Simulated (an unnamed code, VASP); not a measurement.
**One calculation of TiTe, two programs**

```
CELL_PARAMETERS angstrom
3.63109 0.00000 0.00000
0.00000 3.63109 0.00000
0.00000 0.00000 3.63109
ATOMIC_POSITIONS crystal
Ti 0.00000 0.00000 0.00000
Te 0.50000 0.50000 0.50000
```

Alike in both runs: task single point; functional PBE; k mesh 4 × 4 × 4; occupations fermi-dirac, width 0.03 eV; no spin polarisation.

|  | VASP | unnamed code |
| --- | --- | --- |
| version | VASP 6.6.1 | unnamed code |
| potentials or method | VASP PAW PBE potentials, release 64 (Ti_sv, Te), cutoff 500 eV | all-electron LAPW, scalar-relativistic |

|  | VASP | unnamed code | unnamed code less VASP |
| --- | --- | --- | --- |
| gap on the k mesh at the Fermi level (eV) | none | none | - |
| pressure (GPa) | -11.4 | -11.4 | +0.01 |

A gap of «none» marks a metal or a gap that the smearing closes. The unnamed code ran all-electron here, and VASP with PAW potentials.

The k mesh is coarse, so the values compare programs but aren't converged. Neither program's run includes spin-orbit coupling. Noted on the unnamed code's run: the k mesh is thin for a metal, which can move the energy by tens of meV per atom.

How long it took:

|  | VASP | unnamed code |
| --- | --- | --- |
| wall time | not given | 2.5 s |
| run on | 1 core | 1 thread |
| processor | Intel Xeon Platinum 8488C (Sapphire Rapids) | Arm Neoverse V2 |
| launch command | `mpirun -np 1 vasp_std > vasp.out` | `dft run input.yaml --threads 1 --pin off --max-ram 3072MiB --backend cpu --events-out ev --progress --plain --runs-dir out` |

Each run was timed once on a host shared with other jobs, which can slow it. A run may also have computed things that aren't shown. The unnamed code was a development build. These times show the scale of the cost.
